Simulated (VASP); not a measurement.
# MoS2 (R3m) in VASP: further runs

Runs on MoS2. Level: PBE. Tasks: electric field gradients, elastic constants.

All numbers are computed with VASP 6.6.1; they aren't measurements. Logs are shortened: lines on timing, memory, paths and dates and some standing lists are left out, and cuts for length are marked.

### Step 1. The cell of the first run

Symmetry: R3m, No. 160, trigonal system. Conventional cell: a = 3.163 Å, b = 3.163 Å, c = 18.370 Å, α = 90.00°, β = 90.00°, γ = 120.00°. Within 3.2 Å of Mo (site symmetry 3m) lie 6 S at 2.36 Å and 6 Mo at 3.16 Å. S (site symmetry 3m) has 3 Mo at 2.36 Å and 7 S at 3.00 to 3.16 Å within 3.2 Å. Within 3.2 Å of S (site symmetry 3m) lie 3 Mo at 2.36 Å and 7 S at 3.00 to 3.16 Å.

### Step 2. Electric field gradients, PBE

The input, INCAR:

```
PREC = Accurate ; ENCUT = 520
EDIFF = 1E-8 ; ISMEAR = -1
SIGMA = 0.05 ; LREAL = False
LASPH = True ; NELM = 100
ALGO = Normal ; ISIF = 2
LWAVE = False ; LCHARG = False
GGA = PE ; LEFG = True
NBANDS = 20
```

The input, KPOINTS:

```
regular mesh
0
Gamma
  10 10 10
```

The input, POSCAR:

```
MoS2
1.0
    1.5814998900      0.9130793900      6.1233282100
   -1.5814998900      0.9130793900      6.1233282100
    0.0000000000     -1.8261587800      6.1233282100
Mo S
1 2
Direct
    0.0000000000      0.0000000000      0.0000000000
    0.7484000000      0.7484000000      0.7484000000
    0.5849000000      0.5849000000      0.5849000000
```

Potentials or basis: VASP PAW PBE potentials, release 64 (Mo_sv, S).

Started as:

```
$ cat potpaw_PBE.64/Mo_sv/POTCAR potpaw_PBE.64/S/POTCAR > POTCAR
$ mpirun -np 1 vasp_std > vasp.out
```

OUTCAR:

```text
PREC = Accurate
   ENCUT = 520
   EDIFF = 1E-8
   ISMEAR = -1
   LREAL = False
   LASPH = True
   NELM = 100
   ISIF = 2
   GGA = PE

 ion  position               nearest neighbor table
   1  0.000  0.000  0.000-   2 2.36   2 2.36   2 2.36   3 2.36   3 2.36   3 2.36
   2  0.748  0.748  0.748-   1 2.36   1 2.36   1 2.36
   3  0.585  0.585  0.585-   1 2.36   1 2.36   1 2.36

  LATTYP: Found a trigonal (rhomboedric) cell.
 ALAT       =     6.3898360106
 COS(alpha) =     0.8774851015

  Lattice vectors:

 A1 = (   1.5814998900,   0.9130793900,   6.1233282100)
 A2 = (  -1.5814998900,   0.9130793900,   6.1233282100)
 A3 = (   0.0000000000,  -1.8261587800,   6.1233282100)

Analysis of symmetry for initial positions (statically):
=====================================================================
 Subroutine PRICEL returns:
 Original cell was already a primitive cell.

 Routine SETGRP: Setting up the symmetry group for a
 trigonal (rhombohedral) supercell.

 Subroutine GETGRP returns: Found  6 space group operations
 (whereof  6 operations were pure point group operations)
 out of a pool of 12 trial point group operations.

The static configuration has the point symmetry C_3v.

Analysis of symmetry for dynamics (positions and initial velocities):
=====================================================================
 Subroutine PRICEL returns:
 Original cell was already a primitive cell.

 Routine SETGRP: Setting up the symmetry group for a
 trigonal (rhombohedral) supercell.

 Subroutine GETGRP returns: Found  6 space group operations
 (whereof  6 operations were pure point group operations)
 out of a pool of 12 trial point group operations.

The dynamic configuration has the point symmetry C_3v.

 Subroutine INISYM returns: Found  6 space group operations
 (whereof  6 operations are pure point group operations),
 and found     1 'primitive' translations

----------------------------------------------------------------------------------------

                                     Primitive cell

  volume of cell :      53.0538
[... 126 lines left out ...]
   NGX = 23   NGY = 23   NGZ = 23

 number of electron      26.0000001 magnetization

 Free energy of the ion-electron system (eV)
  ---------------------------------------------------
  ext. energy  EPLUGINS =         0.00000000
  ---------------------------------------------------
  free energy    TOTEN  =       -21.72307088 eV

  energy without entropy =      -21.72306595  energy(sigma->0) =      -21.72306842

 E-fermi :   8.1461     XC(G=0): -10.7967

 val. band max:        7.8161084156   @ k =   0.5000   0.5000   0.5000
 cond. band min:       8.6312769845   @ k =  -0.3000   0.3000   0.0000
 fundamental gap:      0.8151685690
 Fermi energy:         8.1460632684

 k-point     1 :       0.0000    0.0000    0.0000
  band No.  band energies     occupation
      1     -53.8756      2.00000
      2     -28.0511      2.00000
      3     -27.8374      2.00000
      4     -27.8374      2.00000
      5      -7.5421      2.00000
      6      -5.7064      2.00000
[... 541 lines left out ...]
     19      15.4719      0.00000
     20      16.3046      0.00000

 [... further k-points ...]

------------------------ aborting loop because EDIFF is reached ----------------------------------------

  FORCE on cell =-STRESS in cart. coord.  units (eV):
  Direction    XX          YY          ZZ          XY          YZ          ZX
  --------------------------------------------------------------------------------------
  -------------------------------------------------------------------------------------
  Total        2.2482529      2.2482529      4.5450569      0.0000000      0.0000000      0.0000000
  in kB       67.8952265     67.8952270    137.2566551      0.0000000      0.0000000      0.0000000
  external PRESSURE =      91.0157029 kB  Pullay stress =       0.0000000 kB

 VOLUME and BASIS-vectors are now :
 -----------------------------------------------------------------------------
  energy-cutoff  :      520.00
  volume of cell :       53.05
      direct lattice vectors                 reciprocal lattice vectors
     1.581499890  0.913079390  6.123328210     0.316155571  0.182532503  0.054436627
    -1.581499890  0.913079390  6.123328210    -0.316155571  0.182532503  0.054436627
     0.000000000 -1.826158780  6.123328210     0.000000000 -0.365065006  0.054436627

 POSITION                                       TOTAL-FORCE (eV/Angst)
 -----------------------------------------------------------------------------------
      0.00000      0.00000      0.00000         0.000000     -0.000000     -0.002619
      0.00000      0.00000     13.74810         0.000000      0.000000      1.272691
      0.00000      0.00000     10.74460         0.000000      0.000000     -1.270072
 -----------------------------------------------------------------------------------
    total drift:                                0.000000     -0.000000     -0.000011

  FREE ENERGIE OF THE ION-ELECTRON SYSTEM (eV)
  ---------------------------------------------------
  free  energy   TOTEN  =       -21.7230708801 eV

  energy  without entropy=      -21.7230659536  energy(sigma->0) =      -21.72306842

 Electric field gradients (V/A^2)
---------------------------------------------------------------------
 ion       V_xx      V_yy      V_zz      V_xy      V_xz      V_yz
---------------------------------------------------------------------
   1      46.704    46.704   -93.408     0.000    -0.000     0.000
   2      31.492    31.492   -62.985     0.000    -0.000     0.000
   3      30.829    30.829   -61.658     0.000     0.000    -0.000
---------------------------------------------------------------------

 Electric field gradients after diagonalization (V/A^2)
 (convention: |V_zz| > |V_xx| > |V_yy|)
----------------------------------------------------------------------
 ion       V_xx      V_yy      V_zz     asymmetry (V_yy - V_xx)/ V_zz
----------------------------------------------------------------------
   1      46.704    46.704   -93.408       0.000
   2      31.492    31.492   -62.985       0.000
   3      30.829    30.829   -61.658       0.000
----------------------------------------------------------------------

           NMR quadrupolar parameters

 Cq : quadrupolar parameter    Cq=e*Q*V_zz/h
 eta: asymmetry parameters     (V_yy - V_xx)/ V_zz
 Q  : nuclear electric quadrupole moment in mb (millibarn)
----------------------------------------------------------------------
 ion       Cq(MHz)       eta       Q (mb)
----------------------------------------------------------------------
   1      -0.226       0.000       1.000
   2      -0.152       0.000       1.000
   3      -0.149       0.000       1.000
----------------------------------------------------------------------
```

stdout:

```text
POSCAR found type information on POSCAR MoS
 POSCAR found :  2 types and       3 ions
 scaLAPACK will be used
 LDA part: xc-table for (Slater+PW92), standard interpolation
 POSCAR, INCAR and KPOINTS ok, starting setup
 FFT: planning ... GRIDC
 FFT: planning ... GRID_SOFT
 FFT: planning ... GRID
 WAVECAR not read
 entering main loop
ion   1

ion   2

ion   3
```

Wall time 4 min (1 thread of Intel Xeon Platinum 8488C (Sapphire Rapids), shared host); peak memory 0.37 GiB.

Results:

```yaml
Free_energy: -21.7231 eV
Pressure: 9.1 GPa
Largest_force: 1.273 eV/Å
Band_gap_on_the_k_mesh: 0.82 eV (least direct gap 1.92 eV)
Largest_electric_field_gradient_by_atom: Mo -93.4; S -63.0, -61.7 V/Å²
```

Forces on the atoms (eV/Å):
```
Mo   0.000  0.000 -0.003
S    0.000  0.000  1.273
S    0.000  0.000 -1.270
```

Electric field gradients, principal values (V/Å²):
| atom | least | middle | greatest (by size) |
| --- | --- | --- | --- |
| 1 Mo | 46.704 | 46.704 | -93.408 |
| 2 S | 31.492 | 31.492 | -62.985 |
| 3 S | 30.829 | 30.829 | -61.658 |

Caveat: the stress differs along the axes, from 7 to 14 GPa; without QUAD_EFG the Cq values of the log hold for a quadrupole moment of 1 mb, not for the nuclei; forces of over 1 eV/Å act on the atoms, so gaps and moduli don't describe the material at rest.

### Step 3. Elastic constants, PBE

The input, INCAR:

```
  PREC = Accurate
  ENCUT = 520
  EDIFF = 1E-8
  ISMEAR = -1
  SIGMA = 0.05
  LREAL = F
  LASPH = T
  NELM = 120
  ALGO = Normal
  ISIF = 3
  LWAVE = F
  LCHARG = F
  GGA = PE
  NBANDS = 20
  IBRION = 6
  NFREE = 2
  POTIM = 0.015
  NSW = 1
  GGA_COMPAT = F
  KPAR = 8
```

The input, KPOINTS:

```
Automatic mesh
0
Gamma
  8 8 8
```

POSCAR is that of step 2.

Potentials or basis: VASP PAW PBE potentials, release 64 (Mo_sv, S).

Started as:

```
$ cat potpaw_PBE.64/Mo_sv/POTCAR potpaw_PBE.64/S/POTCAR > POTCAR
$ mpirun -np 8 vasp_std > vasp.out
```

OUTCAR:

```text
PREC = Accurate
   ENCUT = 520
   EDIFF = 1E-8
   ISMEAR = -1
   LREAL = F
   LASPH = T
   NELM = 120
   ISIF = 3
   GGA = PE
   IBRION = 6
   NFREE = 2
   POTIM = 0.015
   NSW = 1

 ion  position               nearest neighbor table
   1  0.000  0.000  0.000-   2 2.36   2 2.36   2 2.36   3 2.36   3 2.36   3 2.36
   2  0.748  0.748  0.748-   1 2.36   1 2.36   1 2.36
   3  0.585  0.585  0.585-   1 2.36   1 2.36   1 2.36

  LATTYP: Found a trigonal (rhomboedric) cell.
 ALAT       =     6.3898360106
 COS(alpha) =     0.8774851015

  Lattice vectors:

 A1 = (   1.5814998900,   0.9130793900,   6.1233282100)
 A2 = (  -1.5814998900,   0.9130793900,   6.1233282100)
 A3 = (   0.0000000000,  -1.8261587800,   6.1233282100)
[... 984 lines left out ...]
  x     0.00000     0.00000     0.00000     9.25447    -0.00000    -0.02524
  y     9.25447    -9.25447     0.00000     0.00000    -0.02524     0.00000
  z    -0.00125    -0.00125    -0.01154     0.00000     0.00000     0.00000

 INTERNAL STRAIN TENSOR FOR ION    3 for displacements in x,y,z  (eV/Angst):
          X           Y           Z          XY          YZ          ZX
  --------------------------------------------------------------------------------
  x    -0.00000     0.00000    -0.00000    -4.74648     0.00000    15.83798
  y    -4.74648     4.74648     0.00000     0.00000    15.83799     0.00000
  z    12.09690    12.09690    30.86003     0.00000     0.00000     0.00000

 Eigenvectors and eigenvalues of the dynamical matrix
 ----------------------------------------------------

   1 f  =   14.789653 THz    92.926131 2PiTHz  493.329726 cm-1    61.165063 meV
             X         Y         Z           dx          dy          dz
      0.000000  0.000000  0.000000    -0.000000   -0.000000   -0.632871
      0.000000  0.000000 13.748096     0.000000    0.000000    0.556089
      0.000000  0.000000 10.744604     0.000000    0.000000    0.538739
[... 43 lines left out ...]
   9 f/i=    0.000898 THz     0.005640 2PiTHz    0.029940 cm-1     0.003712 meV
             X         Y         Z           dx          dy          dz
      0.000000  0.000000  0.000000     0.000000   -0.000000   -0.774219
      0.000000  0.000000 13.748096     0.000000   -0.000000   -0.447546
      0.000000  0.000000 10.744604     0.000000   -0.000000   -0.447536

--------------------------------------------------------------------------------------------------------

 ELASTIC MODULI CONTR FROM IONIC RELAXATION (kBar)
 Direction    XX          YY          ZZ          XY          YZ          ZX
 --------------------------------------------------------------------------------
 XX        -503.0721   -279.2319   -997.7913     -0.0000     10.8557     -0.0000
 YY        -279.2319   -503.0721   -997.7913      0.0000    -10.8557      0.0000
 ZZ        -997.7913   -997.7913  -2545.2700     -0.0000     -0.0000      0.0000
 XY          -0.0000      0.0000     -0.0000   -111.9201      0.0000     10.8557
 YZ          10.8557    -10.8557     -0.0000      0.0000  -1387.1492     -0.0000
 ZX          -0.0000      0.0000      0.0000     10.8557     -0.0000  -1387.1484
 --------------------------------------------------------------------------------

 TOTAL ELASTIC MODULI (kBar)
 Direction    XX          YY          ZZ          XY          YZ          ZX
 --------------------------------------------------------------------------------
 XX        2245.6600    677.9153    157.4664     -0.0000     29.5939     -0.0000
 YY         677.9153   2245.6600    157.4664      0.0000    -29.5939      0.0000
 ZZ         157.4664    157.4664    456.3040     -0.0000     -0.0000      0.0000
 XY          -0.0000      0.0000     -0.0000    783.8723      0.0000     29.5939
 YZ          29.5939    -29.5939     -0.0000      0.0000    153.0026     -0.0000
 ZX          -0.0000      0.0000      0.0000     29.5939     -0.0000    153.0031
 --------------------------------------------------------------------------------
```

OSZICAR:

```text
N       E                     dE             d eps       ncg     rms          rms(c)
DAV:   1     0.183065692872E+03    0.18307E+03   -0.13489E+04  2600   0.123E+03
DAV:   2    -0.157715271744E+02   -0.19884E+03   -0.19365E+03  3212   0.315E+02
DAV:   3    -0.230523648246E+02   -0.72808E+01   -0.72200E+01  3220   0.570E+01
[... 325 lines left out ...]
DAV:   6    -0.217396270838E+02    0.23619E-05   -0.62715E-06  3064   0.160E-02    0.139E-02
DAV:   7    -0.217396270348E+02    0.48950E-07   -0.16790E-06  3032   0.640E-03    0.695E-03
DAV:   8    -0.217396270882E+02   -0.53381E-07   -0.13440E-07  3264   0.229E-03    0.155E-03
DAV:   9    -0.217396270752E+02    0.12963E-07   -0.33461E-08  2764   0.106E-03    0.305E-04
DAV:  10    -0.217396270791E+02   -0.38690E-08   -0.56876E-09  1804   0.431E-04
  25 F= -.21739627E+02 E0= -.21739625E+02  d E =-.341136E-05
```

stdout:

```text
POSCAR found type information on POSCAR MoS
 POSCAR found :  2 types and       3 ions
 scaLAPACK will be used
 -----------------------------------------------------------------------------
|                                                                             |
|           W    W    AA    RRRRR   N    N  II  N    N   GGGG   !!!           |
|           W    W   A  A   R    R  NN   N  II  NN   N  G    G  !!!           |
|           W    W  A    A  R    R  N N  N  II  N N  N  G       !!!           |
[... 59 lines left out ...]
 Finite differences progress:
 bond charge predicted
 Finite differences progress:
 bond charge predicted
 Finite differences progress:
 bond charge predicted
 Finite differences progress:
 bond charge predicted
 Finite differences progress:
 bond charge predicted
 Finite differences progress:
 bond charge predicted
 Finite differences progress:
```

It took 21 min on 8 MPI ranks of AMD EPYC 9R45 (Zen 5), shared host; peak memory 0.67 GiB.

What came out:

| Property | Result |
| --- | --- |
| Voigt bulk modulus | 86 GPa |
| Highest phonon frequency at Γ, LO-TO splitting left out | 493 cm⁻¹ |

Phonon frequencies in cm⁻¹ (negative: imaginary):
| q point | frequencies |
| --- | --- |
| (0.000, 0.000, 0.000) | 0 0 0 304 304 404 404 438 493 |

Elastic tensor in Voigt notation (GPa, in the Cartesian axes of the cell as first typed):
```
231  75  26   3   0   0
 75 231  26  -3   0   0
 26  26  59   0   0   0
  3  -3   0  15   0   0
  0   0   0   0  15   3
  0   0   0   0   3  78
```

Clamped-ion elastic tensor (GPa):
```
282 103 126   2   0   0
103 282 126  -2   0   0
126 126 314   0   0   0
  2  -2   0 154   0   0
  0   0   0   0 154   2
  0   0   0   0   2  90
```

Note on the elastic constants: the pressures along x, y and z are 6.8, 6.8 and 13.7 GPa, from the first "in kB" line of OUTCAR. That line isn't among those quoted here. With IBRION = 6, VASP's tables follow a convention in which the nine constants of the upper-left block (C11, C12, …, C33) lack the cell's pressure, while stability, moduli and sound speeds follow from the slopes of stress against strain, which include it. So each of those nine had the mean of the pressures along its two axes added, and the others, such as C44, are unchanged. For a stress that isn't hydrostatic this is approximate, and the constants may still be off by about 6.9 GPa. That makes C11 231 GPa in place of 225, and the Voigt bulk modulus 86 GPa in place of 77. The table in the OUTCAR excerpt is as VASP printed it.

Caveat: the cell is under stress, which shifts elastic constants.
